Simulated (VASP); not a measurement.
# Zn2CdO3: single point with PBE

Zn2CdO3:

```xyz
12
Lattice="5.2010 0.0000 0.0000 -2.6005 4.5042 0.0000 0.0000 0.0000 6.0615" Properties=species:S:1:pos:R:3 pbc="T T T"
Zn    0.0000    3.0028    1.5154
Zn    2.6005    1.5014    4.5461
Zn    0.0000    0.0000    3.0307
Zn    0.0000    0.0000    0.0000
Cd    2.6005    1.5014    1.5154
Cd    0.0000    3.0028    4.5461
O     2.6005    2.7893    1.5154
O     0.0000    1.7149    4.5461
O    -1.1153    3.6467    4.5461
O     1.4852    0.8575    1.5154
O     3.7158    0.8575    1.5154
O     1.1153    3.6467    4.5461
```

The cell was generated, and may not be a known phase.

```json
{
  "Program": "VASP 6.6.1",
  "Task": "single point",
  "Functional": "PBE",
  "Potentials or basis": "VASP PAW PBE potentials, release 64 (Zn, Cd, O)",
  "Cutoff": "520 eV",
  "k mesh": "6 × 6 × 4",
  "Occupations": "gaussian, width 0.1 eV",
  "Spin": "collinear spin, ferromagnetic start",
  "Starting moments": "[0.0, 0.0, 0.0, 0.0, 0.0, 0.0, 1.0, 1.0, 1.0, 1.0, 1.0, 1.0] μB"
}
```

```json
{
  "Pressure": "291.5 GPa",
  "Largest force": "91.673 eV/Å",
  "Band gap on the k mesh": "zero (filled and empty bands overlap)",
  "Net moment": "0.01 μB per cell",
  "Valence electrons inside the program's atomic spheres": "Zn 10.79, 10.68 (each value once); Cd 14.65; O 5.41"
}
```

Forces in eV/Å, atoms in the order of the input:
```
Zn    0.000   0.000   0.000
Zn    0.000   0.000   0.000
Zn    0.000   0.000   0.000
Zn    0.000   0.000   0.000
Cd    0.000   0.000   0.000
Cd    0.000   0.000   0.000
O     0.000  91.673   0.000
O     0.000 -91.673   0.000
O   -79.391  45.836   0.000
O   -79.391 -45.836   0.000
O    79.391 -45.836   0.000
O    79.391  45.836   0.000
```

Stress tensor (GPa, compression positive):
```
429.40   0.00   0.00
  0.00 429.40   0.00
  0.00   0.00  15.85
```

Levels at points of the mesh, in eV from the Fermi level:
Spin up:
```csv
k point,band 51,band 52,band 53,band 54,band 55,band 56,band 57,band 58
"(0.00, 0.00, 0.00)",-3.82,-3.10,-0.08,0.49,0.49,0.79,0.79,0.90
"(0.50, 0.00, 0.00)",-3.82,-3.67,-0.64,-0.23,0.08,0.08,0.52,0.61
"(0.00, 0.00, 0.50)",-3.90,-3.90,-0.50,-0.50,0.67,0.67,0.67,0.67
"(0.50, 0.00, 0.50)",-3.57,-3.57,-0.81,-0.81,0.31,0.31,0.43,0.43
```
Spin down:
| k point | band 51 | band 52 | band 53 | band 54 | band 55 | band 56 | band 57 | band 58 |
| --- | --- | --- | --- | --- | --- | --- | --- | --- |
| (0.00, 0.00, 0.00) | -3.82 | -3.10 | -0.08 | 0.49 | 0.49 | 0.79 | 0.79 | 0.90 |
| (0.50, 0.00, 0.00) | -3.82 | -3.67 | -0.64 | -0.23 | 0.08 | 0.09 | 0.52 | 0.61 |
| (0.00, 0.00, 0.50) | -3.90 | -3.90 | -0.50 | -0.50 | 0.67 | 0.67 | 0.67 | 0.67 |
| (0.50, 0.00, 0.50) | -3.57 | -3.57 | -0.81 | -0.81 | 0.32 | 0.32 | 0.43 | 0.43 |

Run time: 3.6 min on 2 MPI ranks on Intel(R) Xeon(R) Platinum 8488C (Sapphire Rapids), on a shared host, peak memory 0.5 GiB a rank.

Caveat: atoms lie so close that the PAW spheres overlap strongly, which falsifies energies and pressures; the stress differs along the axes, from 16 to 429 GPa; semilocal functionals underestimate gaps, and a narrow one can read as zero; forces of over 1 eV/Å act on the atoms, so gaps and moduli don't describe the material at rest.
